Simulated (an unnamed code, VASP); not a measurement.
One calculation of KMgF3, two programs

```
K Mg F
1.0
     3.92983    0.00000    0.00000
     0.00000    3.92983    0.00000
     0.00000    0.00000    3.92983
K Mg F
1 1 3
Direct
  0.50000 0.50000 0.50000
  0.00000 0.00000 0.00000
  0.50000 0.00000 0.00000
  0.00000 0.50000 0.00000
  0.00000 0.00000 0.50000
```

Alike in both runs: task relaxation of the atoms; functional r2SCAN; k mesh 8 × 8 × 8; occupations fermi-dirac, width 0.02 eV; no spin polarisation.

|  | VASP | unnamed code |
| --- | --- | --- |
| version | VASP 6.6.1 | unnamed code |
| potentials or method | VASP PAW PBE potentials, release 64 (K_sv, Mg, F) | PAW plane waves |
| plane-wave cutoff (eV) | 520 | 500 |
| valence electrons in the cell | 32 | 40 |

```csv
,VASP,unnamed code,unnamed code less VASP
"gap on the k mesh at the Fermi level, each at its own relaxed structure (eV)",8.59,8.62,+0.026
```

VASP's potentials were made for PBE, not for r2SCAN. VASP's potentials hold 32 valence electrons a cell and the unnamed code's 40, so a difference there can come from the potentials and not from the codes. The unnamed code's warnings: stress scf threshold loose.

Noted on VASP's run: the relaxation stopped at its first step, so nothing moved.

Run times:

|  | VASP | unnamed code |
| --- | --- | --- |
| wall time | not given | 9.2 s |
| run on | 1 core | 2 threads |
| processor | Intel Xeon (Emerald Rapids) | Arm Neoverse V2 |
| launch command | `mpirun -np 1 vasp_std > vasp.out` | `dft run input.yaml --threads 2 --pin off --max-ram 5632MiB --backend cpu --events-out ev --progress --plain --runs-dir out` |

Each time is that of a single run on a host shared with other jobs, which can slow it. The unnamed code's time covers its whole relaxation. The unnamed code was a development build. These times show the scale of the cost.
